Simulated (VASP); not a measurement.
Write the native input for VASP 6.6.1 that does the following.

```yaml
Task: single point
Functional: PBE
Potentials_or_basis: VASP PAW PBE potentials, release 64 (Zr_sv, S)
Cutoff: 500 eV
k_mesh: 5 × 5 × 5
Occupations: gaussian, width 0.2 eV
Spin: no spin polarisation
Dipole_correction: no
Further_INCAR_settings: ALGO = Normal; EDIFF = 1e-06; NBANDS = 32
```

The structure of Zr3S2 lies in POSCAR:

```
Zr3S2
1.0
   -2.4422181538      2.4422181538      4.3692943539
    2.4422181538     -2.4422181538      4.3692943539
    2.4422181538      2.4422181538     -4.3692943539
Zr S
3 2
Direct
    0.8427519685      0.8427519685      0.0000000000
    0.1572480315      0.1572480315      0.0000000000
    0.5000000000      0.5000000000      0.0000000000
    0.5000000000      0.0000000000      0.5000000000
    0.0000000000      0.5000000000      0.5000000000
```

The cell was generated, and may not be a known phase.

One way to write it, as run:

INCAR

```
SYSTEM = Zr3S2
ALGO = Normal
EDIFF = 1E-6
ENCUT = 500
GGA = PE
GGA_COMPAT = .False.
ISIF = 2
ISMEAR = 0
LASPH = .True.
LCHARG = .False.
LREAL = .False.
LWAVE = .False.
NBANDS = 32
NELM = 120
PREC = Accurate
SIGMA = 0.2
```

KPOINTS

```
k-points
0
Gamma
  5 5 5
  0 0 0
```

Potentials or basis: VASP PAW PBE potentials, release 64 (Zr_sv, S).

Launch:

```bash
$ cat potpaw_PBE.64/Zr_sv/POTCAR potpaw_PBE.64/S/POTCAR > POTCAR
$ mpirun -np 1 vasp_std > vasp.out
```

It gave:

```json
{
  "Pressure": "0.1 GPa",
  "Largest force": "0.020 eV/Å",
  "Band gap on the k mesh": "zero (bands 24 and 25 overlap by 1.21 eV)"
}
```

It took 55 s on 1 thread of Intel Xeon 8481C, with other jobs on the host, peak memory 0.27 GiB.
